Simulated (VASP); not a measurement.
# Cu3O2 (I4/mmm) in VASP: notebook

Cu3O2 is run at these levels: PBE+U, r2SCAN, LDA, PBE, PBEsol; tasks: single point, relaxation of cell and atoms.

All numbers are computed with VASP 6.6.1; they aren't measurements. Logs are shortened: lines on timing, memory, paths and dates and some standing lists are left out, and cuts for length are marked.

### 1 The cell of the first run

The structure is tetragonal, space group I4/mmm (No. 139). The conventional cell has a = 4.046 Å, b = 4.046 Å, c = 7.347 Å, α = 90.00°, β = 90.00°, γ = 90.00°. Within 2.8 Å of Cu (site symmetry 4/mmm) lie 4 O at 2.02 Å and 8 Cu at 2.73 Å. Within 2.4 Å of Cu (site symmetry -4m2) lie 2 O at 1.84 Å. O (site symmetry mmm) has 4 Cu at 1.84 to 2.02 Å within 2.4 Å.

### 2 Single point, PBE+U

Contents of INCAR:

```
PREC     = Accurate       # precision mode
ENCUT    = 520            # plane-wave cutoff, eV
EDIFF    = 1E-7           # SCF threshold, eV
ISMEAR   = -1             # smearing method
SIGMA    = 0.05           # smearing width, eV
LREAL    = False          # projectors in reciprocal space
LASPH    = True           # aspherical terms in the spheres
NELM     = 150            # most SCF steps
ALGO     = Normal         # electronic algorithm
ISIF     = 2              # what is computed and relaxed
LWAVE    = False          # write WAVECAR
LCHARG   = True           # write CHGCAR
LMAXMIX  = 4              # l up to which the mixer works
LDAU     = True           # DFT+U
LDAUTYPE = 2            
LDAUL    = 2 -1           # shell
LDAUU    = 8 0            # U, eV
LDAUJ    = 0 0          
LDAUPRINT= 1            
GGA      = PE             # functional
LELF     = True           # ELF
LVHAR    = True         
NBANDS   = 30             # bands
```

Contents of KPOINTS:

```
Automatic mesh
0
Gamma
  9 9 9
```

Contents of POSCAR:

```
Cu3O2
1.0
   -2.0229820000      2.0229820000      3.6736170000
    2.0229820000     -2.0229820000      3.6736170000
    2.0229820000      2.0229820000     -3.6736170000
Cu O
3 2
Direct
    0.0000000000      0.0000000000      0.0000000000
    0.7500000000      0.2500000000      0.5000000000
    0.2500000000      0.7500000000      0.5000000000
    0.5000000000      0.0000000000      0.5000000000
    0.0000000000      0.5000000000      0.5000000000
```

Potentials or basis: VASP PAW PBE potentials, release 64 (Cu, O).

On the command line:

```
cat potpaw_PBE.64/Cu/POTCAR potpaw_PBE.64/O/POTCAR > POTCAR
mpirun -np 1 vasp_std > vasp.out
```

OUTCAR:

```text
PREC = Accurate
   ENCUT = 520
   EDIFF = 1E-7
   ISMEAR = -1
   LREAL = False
   LASPH = True
   NELM = 150
   ISIF = 2
   GGA = PE

 ion  position               nearest neighbor table
   1  0.000  0.000  0.000-   4 2.02   5 2.02   5 2.02   4 2.02   2 2.73   3 2.73   2 2.73   3 2.73
                             2 2.73   2 2.73   3 2.73   3 2.73
   2  0.750  0.250  0.500-   4 1.84   5 1.84   1 2.73   1 2.73   1 2.73   1 2.73
   3  0.250  0.750  0.500-   4 1.84   5 1.84   1 2.73   1 2.73   1 2.73   1 2.73
   4  0.500  0.000  0.500-   2 1.84   3 1.84   1 2.02   1 2.02
   5  0.000  0.500  0.500-   2 1.84   3 1.84   1 2.02   1 2.02

  LATTYP: Found a body centered tetragonal cell.
 ALAT       =     4.0459640000
 C/A-ratio  =     1.8159415160

  Lattice vectors:

 A1 = (  -2.0229820000,   2.0229820000,   3.6736170000)
 A2 = (   2.0229820000,  -2.0229820000,   3.6736170000)
 A3 = (   2.0229820000,   2.0229820000,  -3.6736170000)

Analysis of symmetry for initial positions (statically):
=====================================================================
 Subroutine PRICEL returns:
 Original cell was already a primitive cell.

 Routine SETGRP: Setting up the symmetry group for a
 body centered tetragonal supercell.

 Subroutine GETGRP returns: Found 16 space group operations
 (whereof 16 operations were pure point group operations)
 out of a pool of 16 trial point group operations.

The static configuration has the point symmetry D_4h.

Analysis of symmetry for dynamics (positions and initial velocities):
=====================================================================
 Subroutine PRICEL returns:
 Original cell was already a primitive cell.

 Routine SETGRP: Setting up the symmetry group for a
 body centered tetragonal supercell.

 Subroutine GETGRP returns: Found 16 space group operations
 (whereof 16 operations were pure point group operations)
 out of a pool of 16 trial point group operations.

The dynamic configuration has the point symmetry D_4h.

 Subroutine INISYM returns: Found 16 space group operations
 (whereof 16 operations are pure point group operations),
 and found     1 'primitive' translations

----------------------------------------------------------------------------------------

                                     Primitive cell

  volume of cell :      60.1365

  direct lattice vectors                    reciprocal lattice vectors
    -2.022982000  2.022982000  3.673617000     0.000000000  0.247159886  0.136105642
     2.022982000 -2.022982000  3.673617000     0.247159886  0.000000000  0.136105642
     2.022982000  2.022982000 -3.673617000     0.247159886  0.247159886  0.000000000

  length of vectors
     4.656218875  4.656218875  4.656218875     0.282157323  0.282157323  0.349536863

  position of ions in fractional coordinates (direct lattice)
     0.000000000  0.000000000  0.000000000
     0.750000000  0.250000000  0.500000000
     0.250000000  0.750000000  0.500000000
     0.500000000  0.000000000  0.500000000
     0.000000000  0.500000000  0.500000000

  ion indices of the primitive-cell ions
   primitive index   ion index
                 1           1
                 2           2
                 3           3
                 4           4
                 5           5

----------------------------------------------------------------------------------------

 KPOINTS: Automatic mesh

[... 26 lines left out ...]
  0.222222  0.000000 -0.000000      8.000000
  0.333333  0.000000  0.000000      8.000000
  0.444444  0.000000 -0.000000      8.000000
  0.111111  0.111111 -0.000000      8.000000
[... 16 lines left out ...]
 -0.333333  0.333333  0.000000      4.000000
  0.444444  0.444444 -0.000000      8.000000
 [... further k-points ...]
   k-points           NKPTS =     75   k-points in BZ     NKDIM =     75   number of bands    NBANDS=     30
   number of dos      NEDOS =    301   number of ions     NIONS =      5
   total plane-waves  NPLWV =  46656
   dimension x,y,z NGX =    36 NGY =   36 NGZ =   36
   dimension x,y,z NGXF=    72 NGYF=   72 NGZF=   72
   ions per type =               3   2
   NGX,Y,Z   is equivalent  to a cutoff of  12.85, 12.85, 12.85 a.u.
   NGXF,Y,Z  is equivalent  to a cutoff of  25.71, 25.71, 25.71 a.u.
 SYSTEM =  unknown system
   PREC   = accura    normal or accurate (medium, high low for compatibility)
   ISTART =      0    job   : 0-new  1-cont  2-samecut
   ICHARG =      2    charge: 1-file 2-atom 10-const
   ISPIN  =      1    spin polarized calculation?
   LNONCOLLINEAR =      F non collinear calculations
   LSORBIT =      F    spin-orbit coupling
   LASPH  =      T    aspherical Exc in radial PAW
   ENCUT  =  520.0 eV  38.22 Ry    6.18 a.u.   8.66  8.66  8.66*2*pi/ulx,y,z
   NELM   =    150;   NELMIN=  2; NELMDL= -5     # of ELM steps
   EDIFF  = 0.1E-06   stopping-criterion for ELM
   LREAL  =      F    real-space projection
   EDIFFG = 0.1E-05   stopping-criterion for IOM
   NSW    =      0    number of steps for IOM
   IBRION =     -1    ionic relax: 0-MD 1-quasi-New 2-CG
   NFREE  =      0    steps in history (QN), initial steepest desc. (CG)
   ISIF   =      2    stress and relaxation
   ISYM   =      2    0-nonsym 1-usesym 2-fastsym
   POTIM  = 0.5000    time-step for ionic-motion
   TEBEG  =    0.0;   TEEND  =   0.0 temperature during run
   PSTRESS=    0.0 pullay stress
   NELECT =      45.0000    total number of electrons
   NUPDOWN=      -1.0000    fix difference up-down
   EMIN   =  10.00;   EMAX   =-10.00  energy-range for DOS
   EFERMI =   0.00;   METHOD = LEGACY
   ISMEAR =    -1;   SIGMA  =   0.05  broadening in eV -4-tet -1-fermi 0-gaus
   EFERMI_NEDOS =   21; number of points for ismear=-14 and -15
   IALGO  =     38    algorithm
   IMIX   =      4    mixing-type and parameters
     AMIX     =   0.40;   BMIX     =  1.00
     AMIX_MAG =   1.60;   BMIX_MAG =  1.00
  volume/ion in A,a.u.               =      12.03        81.16
  Fermi-wavevector in a.u.,A,eV,Ry     =   1.486277  2.808656 30.055525  2.209019
  Thomas-Fermi vector in A             =   2.599583
   LORBIT       =      0    0 simple, 1 ext, 2 COOP (PROOUT), +10 PAW based schemes
 LDA+U is selected, type is set to LDAUTYPE =  2
   angular momentum for each species LDAUL =     2   -1
   U (eV)           for each species LDAUU =   8.0  0.0
   J (eV)           for each species LDAUJ =   0.0  0.0
   GGA     = PE    functional components
   LHFCALC =     F    Hartree Fock is set to
   AEXX    =    0.0000 exact exchange contribution
   IVDW    =     0    specifies the selected vdW correction
   LEPSILON=     F    determine dielectric tensor
   LRPA    =     F    only Hartree local field effects (RPA)
 non-spin polarized calculation
  energy-cutoff  :      520.00
  volume of cell :       60.14
 maximum number of plane-waves:      1661
   NGX = 17   NGY = 17   NGZ = 17

atom =   1  type =  1  l = 2

 onsite density matrix

spin component  1
[... 83 lines left out ...]
  o =  0.8850  v =  0.0000  0.0000 -1.0000 -0.0000 -0.0000  0.0000  0.0000  0.0000  0.0000  0.0000      0.0000  0.0000  0.0000  0.0000  0.0000  0.0000  0.0000  0.0000  0.0000  0.0000
  o =  0.8850  v =  0.0000  0.0000  0.0000  0.0000  0.0000  0.0000  0.0000 -1.0000 -0.0000 -0.0000      0.0000  0.0000  0.0000  0.0000  0.0000  0.0000  0.0000  0.0000  0.0000  0.0000
  o =  0.9579  v =  0.0000 -0.0000 -0.0000 -0.0000  1.0000  0.0000  0.0000  0.0000  0.0000  0.0000      0.0000  0.0000  0.0000  0.0000  0.0000  0.0000  0.0000  0.0000  0.0000  0.0000
  o =  0.9579  v =  0.0000  0.0000  0.0000  0.0000  0.0000  0.0000 -0.0000 -0.0000 -0.0000  1.0000      0.0000  0.0000  0.0000  0.0000  0.0000  0.0000  0.0000  0.0000  0.0000  0.0000
  o =  0.9590  v =  1.0000  0.0000  0.0000  0.0000  0.0000  0.0000  0.0000  0.0000  0.0000  0.0000      0.0000  0.0000  0.0000  0.0000  0.0000  0.0000  0.0000  0.0000  0.0000  0.0000
  o =  0.9590  v =  0.0000  0.0000  0.0000  0.0000  0.0000  1.0000  0.0000  0.0000  0.0000  0.0000      0.0000  0.0000  0.0000  0.0000  0.0000  0.0000  0.0000  0.0000  0.0000  0.0000
  o =  0.9719  v =  0.0000  0.0000  0.0000  0.0000  0.0000  0.0000 -0.9786 -0.0000  0.2057 -0.0000      0.0000  0.0000  0.0000  0.0000  0.0000  0.0000  0.0000  0.0000  0.0000  0.0000
  o =  0.9719  v =  0.0000 -0.9786 -0.0000  0.2057 -0.0000  0.0000  0.0000  0.0000  0.0000  0.0000      0.0000  0.0000  0.0000  0.0000  0.0000  0.0000  0.0000  0.0000  0.0000  0.0000
  o =  0.9719  v =  0.0000 -0.2057 -0.0000 -0.9786 -0.0000  0.0000  0.0000  0.0000  0.0000  0.0000      0.0000  0.0000  0.0000  0.0000  0.0000  0.0000  0.0000  0.0000  0.0000  0.0000
  o =  0.9719  v =  0.0000  0.0000  0.0000  0.0000  0.0000  0.0000 -0.2057 -0.0000 -0.9786 -0.0000      0.0000  0.0000  0.0000  0.0000  0.0000  0.0000  0.0000  0.0000  0.0000  0.0000

 number of electron      45.0000018 magnetization

 Free energy of the ion-electron system (eV)
  ---------------------------------------------------
  ext. energy  EPLUGINS =         0.00000000
  ---------------------------------------------------
  free energy    TOTEN  =       -15.47602803 eV

  energy without entropy =      -15.46251690  energy(sigma->0) =      -15.46927247

 E-fermi :   3.3880     XC(G=0): -11.0186

 val. band max:        3.3849450118   @ k =  -0.2222   0.1111   0.0000
 cond. band min:       3.3976347437   @ k =  -0.1111   0.1111   0.1111
 fundamental gap:      0.0126897319
 Fermi energy:         3.3880117393

 k-point     1 :       0.0000    0.0000    0.0000
  band No.  band energies     occupation
      1     -15.0152      2.00000
      2     -13.7782      2.00000
      3      -2.9934      2.00000
      4      -2.1412      2.00000
      5      -2.1412      2.00000
      6      -1.2517      2.00000
[... 781 lines left out ...]
     29      14.7933      0.00000
     30      15.0306      0.00000

 [... further k-points ...]

------------------------ aborting loop because EDIFF is reached ----------------------------------------

  FORCE on cell =-STRESS in cart. coord.  units (eV):
  Direction    XX          YY          ZZ          XY          YZ          ZX
  --------------------------------------------------------------------------------------
  -------------------------------------------------------------------------------------
  Total       -0.4410229     -0.4410229     -1.5368498      0.0000000      0.0000000      0.0000000
  in kB      -11.7498893    -11.7498893    -40.9453033      0.0000000      0.0000000      0.0000000
  external PRESSURE =     -21.4816939 kB  Pullay stress =       0.0000000 kB

 VOLUME and BASIS-vectors are now :
 -----------------------------------------------------------------------------
  energy-cutoff  :      520.00
  volume of cell :       60.14
      direct lattice vectors                 reciprocal lattice vectors
    -2.022982000  2.022982000  3.673617000     0.000000000  0.247159886  0.136105642
     2.022982000 -2.022982000  3.673617000     0.247159886  0.000000000  0.136105642
     2.022982000  2.022982000 -3.673617000     0.247159886  0.247159886  0.000000000

 POSITION                                       TOTAL-FORCE (eV/Angst)
 -----------------------------------------------------------------------------------
      0.00000      0.00000      0.00000        -0.000000      0.000000      0.000000
      0.00000      2.02298      1.83681        -0.000000      0.000000     -0.000000
      2.02298      0.00000      1.83681         0.000000     -0.000000      0.000000
      0.00000      2.02298      0.00000        -0.000000      0.000000      0.000000
      2.02298      0.00000      0.00000        -0.000000      0.000000      0.000000
 -----------------------------------------------------------------------------------
    total drift:                                0.000000      0.000000      0.000000

  FREE ENERGIE OF THE ION-ELECTRON SYSTEM (eV)
  ---------------------------------------------------
  free  energy   TOTEN  =       -15.4760280332 eV

  energy  without entropy=      -15.4625169016  energy(sigma->0) =      -15.46927247
```

Run time: 2.6 min. Hardware: 1 thread of Intel Xeon 8481C, shared host; peak memory 0.27 GiB.

What came out:

* Free energy: -15.4760 eV
* Pressure: -2.1 GPa
* Band gap on the k mesh: zero (an odd number of electrons rules out a gap without spin polarisation)

Levels at points of the mesh, in eV from the Fermi level:
```
           k point  band 21  band 22  band 23  band 24  band 25  band 26
(0.00, 0.00, 0.00)    -0.91    -0.91     0.45     0.73     6.14     6.14
```

Eigenvalues of the final occupation matrices:
```tsv
site	spin	trace	eigenvalues
site 1 d	1	4.71	0.86 0.93 0.97 0.97 0.98
site 1 d	2	4.71	0.86 0.93 0.97 0.97 0.98
site 2 d	1	4.75	0.89 0.96 0.96 0.97 0.97
site 2 d	2	4.75	0.89 0.96 0.96 0.97 0.97
site 3 d	1	4.75	0.89 0.96 0.96 0.97 0.97
site 3 d	2	4.75	0.89 0.96 0.96 0.97 0.97
```

Caveat: U without spin polarisation on a metal has little footing.

### 3 Single point, r2SCAN

POSCAR is that of step 2.

Contents of INCAR.step1:

```
PREC = Accurate
ENCUT = 520
ISMEAR = -1
SIGMA = 0.05
LREAL = False
LASPH = True
NELM = 60
NBANDS = 30
GGA = PE
ALGO = Normal
EDIFF = 1E-4
LWAVE = True
LCHARG = False
```

Contents of INCAR.step2:

```
PREC = Accurate
ENCUT = 520
EDIFF = 1E-6
ISMEAR = -1
SIGMA = 0.05
LREAL = False
LASPH = True
NELM = 60
ALGO = Normal
ISIF = 2
LWAVE = False
LCHARG = False
METAGGA = R2SCAN
LMIXTAU = True
NBANDS = 30
ISTART = 1
```

KPOINTS is that of step 2.

Potentials or basis: VASP PAW PBE potentials, release 64 (Cu, O).

On the command line:

```
cat potpaw_PBE.64/Cu/POTCAR potpaw_PBE.64/O/POTCAR > POTCAR
cp INCAR.step1 INCAR
mpirun -np 1 vasp_std > vasp.out
cp INCAR.step2 INCAR
mpirun -np 1 vasp_std > vasp.out
```

OUTCAR:

```text
PREC = Accurate
   ENCUT = 520
   EDIFF = 1E-6
   ISMEAR = -1
   LREAL = False
   LASPH = True
   NELM = 60
   ISIF = 2
   METAGGA = R2SCAN
   ISTART = 1

 ion  position               nearest neighbor table
   1  0.000  0.000  0.000-   4 2.02   5 2.02   5 2.02   4 2.02   2 2.73   3 2.73   2 2.73   3 2.73
                             2 2.73   2 2.73   3 2.73   3 2.73
   2  0.750  0.250  0.500-   4 1.84   5 1.84   1 2.73   1 2.73   1 2.73   1 2.73
   3  0.250  0.750  0.500-   4 1.84   5 1.84   1 2.73   1 2.73   1 2.73   1 2.73
   4  0.500  0.000  0.500-   2 1.84   3 1.84   1 2.02   1 2.02
   5  0.000  0.500  0.500-   2 1.84   3 1.84   1 2.02   1 2.02
[... 996 lines left out ...]
  -------------------------------------------------------------------------------------
  Total       -1.1910996     -1.1910996     -1.7365771      0.0000000     -0.0000000      0.0000000
  in kB      -31.7337031    -31.7337031    -46.2665108      0.0000000     -0.0000000      0.0000000
  external PRESSURE =     -36.5779724 kB  Pullay stress =       0.0000000 kB

 VOLUME and BASIS-vectors are now :
 -----------------------------------------------------------------------------
  energy-cutoff  :      520.00
  volume of cell :       60.14
      direct lattice vectors                 reciprocal lattice vectors
    -2.022982000  2.022982000  3.673617000     0.000000000  0.247159886  0.136105642
     2.022982000 -2.022982000  3.673617000     0.247159886  0.000000000  0.136105642
     2.022982000  2.022982000 -3.673617000     0.247159886  0.247159886  0.000000000

 POSITION                                       TOTAL-FORCE (eV/Angst)
 -----------------------------------------------------------------------------------
      0.00000      0.00000      0.00000        -0.000000      0.000000     -0.000000
      0.00000      2.02298      1.83681        -0.000000      0.000000     -0.000000
      2.02298      0.00000      1.83681         0.000000     -0.000000      0.000000
      0.00000      2.02298      0.00000        -0.000000      0.000000     -0.000000
      2.02298      0.00000      0.00000        -0.000000      0.000000     -0.000000
 -----------------------------------------------------------------------------------
    total drift:                                0.000000      0.000000      0.000000

  FREE ENERGIE OF THE ION-ELECTRON SYSTEM (eV)
  ---------------------------------------------------
  free  energy   TOTEN  =       -46.5415360539 eV

  energy  without entropy=      -46.5263803640  energy(sigma->0) =      -46.53395821
```

OSZICAR.step1:

```text
N       E                     dE             d eps       ncg     rms          rms(c)
DAV:   1     0.435678313679E+03    0.43568E+03   -0.20923E+04  4660   0.232E+03
DAV:   2     0.392162621660E+02   -0.39646E+03   -0.37268E+03  4536   0.441E+02
DAV:   3    -0.264456777142E+02   -0.65662E+02   -0.62140E+02  5886   0.203E+02
DAV:   4    -0.298892968466E+02   -0.34436E+01   -0.34134E+01  6132   0.508E+01
DAV:   5    -0.299370886653E+02   -0.47792E-01   -0.47770E-01  5990   0.596E+00    0.192E+01
DAV:   6    -0.266606217637E+02    0.32765E+01   -0.55344E+01  6452   0.160E+02    0.143E+01
DAV:   7    -0.226204528514E+02    0.40402E+01   -0.16214E+01  5692   0.113E+02    0.313E+00
DAV:   8    -0.227843072329E+02   -0.16385E+00   -0.24712E+00  6410   0.144E+01    0.206E+00
DAV:   9    -0.227531512035E+02    0.31156E-01   -0.28837E-01  6506   0.206E+01    0.195E+00
DAV:  10    -0.227199040171E+02    0.33247E-01   -0.25553E-01  6932   0.173E+01    0.825E-01
DAV:  11    -0.227115994209E+02    0.83046E-02   -0.33481E-02  6962   0.341E+00    0.628E-01
DAV:  12    -0.227071664904E+02    0.44329E-02   -0.18891E-02  6900   0.130E+00    0.120E-01
DAV:  13    -0.227072486300E+02   -0.82140E-04   -0.14568E-03  6128   0.456E-01    0.825E-02
DAV:  14    -0.227072425791E+02    0.60509E-05   -0.11957E-04  3168   0.248E-01
   1 F= -.22707243E+02 E0= -.22698994E+02  d E =-.164977E-01
```

Wall time 11 min (1 thread of AMD EPYC 7R13 (Zen 3), shared host); peak memory 0.25 GiB.

What came out:

```
Free energy            : -46.5415 eV
Pressure               : -3.7 GPa
Band gap on the k mesh : zero (an odd number of electrons rules out a gap without spin polarisation)
```

Caveat: the cell stands under tension; the PAW data sets were made with another functional, which shifts forces and pressure a little. With open d or f shells a metallic result of r2SCAN can be an artefact of self-interaction; +U or a hybrid may open a gap.

[end of part 1 of 2]

The gap in the log of VASP goes by the Fermi energy; the results here count the filled bands.